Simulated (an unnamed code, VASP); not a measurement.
**One calculation of NaHF2, two programs**

Contents of POSCAR:

```
NaHF2
1.0
    1.6420229563      0.9480223958      4.8708142337
   -1.6420229563      0.9480223958      4.8708142337
    0.0000000000     -1.8960447916      4.8708142337
Na H F
1 1 2
Direct
    0.0000000000      0.0000000000      0.0000000000
    0.5000000000      0.5000000000      0.5000000000
    0.4100000000      0.4100000000      0.4100000000
    0.5900000000      0.5900000000      0.5900000000
```

INCAR.step1

```
SYSTEM = NaHF2
ALGO = Normal
EDIFF = 1E-4
ENCUT = 520
GGA = PE
ISMEAR = 0
LASPH = .True.
LCHARG = .False.
LREAL = .False.
LWAVE = .True.
NBANDS = 19
NELM = 100
PREC = Accurate
SIGMA = 0.05
```

Contents of INCAR.step2:

```
SYSTEM = NaHF2
ALGO = Normal
EDIFF = 1E-6
ENCUT = 520
ISIF = 2
ISMEAR = 0
ISTART = 1
LASPH = .True.
LCHARG = .False.
LMIXTAU = .True.
LREAL = .False.
LWAVE = .False.
METAGGA = R2SCAN
NBANDS = 19
NELM = 100
PREC = Accurate
SIGMA = 0.05
```

The input KPOINTS:

```
k-points
0
Gamma
  12 12 12
  0 0 0
```

Input for the unnamed code:

```yaml
crystal:
  lattice:
    - [1.6420229563, 0.9480223958, 4.8708142337]
    - [-1.6420229563, 0.9480223958, 4.8708142337]
    - [0.0, -1.8960447916, 4.8708142337]
  atoms:
    - { symbol: Na, position: [0.0, 0.0, 0.0] }
    - { symbol: H, position: [0.5, 0.5, 0.5] }
    - { symbol: F, position: [0.41, 0.41, 0.41] }
    - { symbol: F, position: [0.59, 0.59, 0.59] }
basis:
  ecutwfc: 500
kpoints:
  mp_grid: { grid: [12, 12, 12] }
hamiltonian:
  xc: r2scan
scf:
  occupations: { method: gaussian, width: 0.05 }
output:
  forces: true
  stress: true
  eigenvalues: true
```

Change from the starting cell: strain -0.050 along x and y, +0.050 along z, atoms carried along.

Alike in both runs: task single point; functional r2SCAN; k mesh 12 × 12 × 12; occupations gaussian, width 0.05 eV; no spin polarisation.

|  | VASP | unnamed code |
| --- | --- | --- |
| version | VASP 6.6.1 | unnamed code |
| potentials or method | VASP PAW PBE potentials, release 64 (Na_pv, H, F) | scalar-relativistic, plane waves, PAW |
| plane-wave cutoff (eV) | 520 | 500 |
| valence electrons in the cell | 22 | 24 |

VASP gave:

- gap on the k mesh at the Fermi level (eV): 7.17
- least direct gap on the mesh (eV): 7.38
- pressure (GPa): -5.6
- traceless stress, the component that is largest in VASP (GPa): -18.48
- rms of the force components (eV/Å): 1.274

Task: Estimate the unnamed code's values.

Result: gap on the k mesh at the Fermi level (eV): 7.18; least direct gap on the mesh (eV): 7.39; pressure (GPa): -5.2; traceless stress, the component that is largest in VASP (GPa): -18.85; rms of the force components (eV/Å): 1.292.

VASP's potentials were made for PBE, not for r2SCAN. Atom by atom the forces differ by 0.018 eV/Å (rms over components). The functional is the same, so the differences come from potentials, cutoffs and numerics. VASP's potentials hold 22 valence electrons a cell and the unnamed code's 24, so a difference there can come from the potentials and not from the codes.

Time and hardware:

|  | unnamed code | VASP |
| --- | --- | --- |
| wall time | 16 s | not given |
| run on | 1 thread | 1 core |
| processor | Arm Neoverse V1 | AMD EPYC 9R45 (Zen 5) |
| launch command | `dft run input.yaml --threads 1 --pin off --max-ram 2560MiB --backend cpu --events-out ev --progress --plain --runs-dir out` | `mpirun -np 1 vasp_std > vasp.out` |

Each run was timed once on a host shared with other jobs, which can slow it. A time includes anything else that the run computed. The unnamed code was a development build. These times show the scale of the cost.
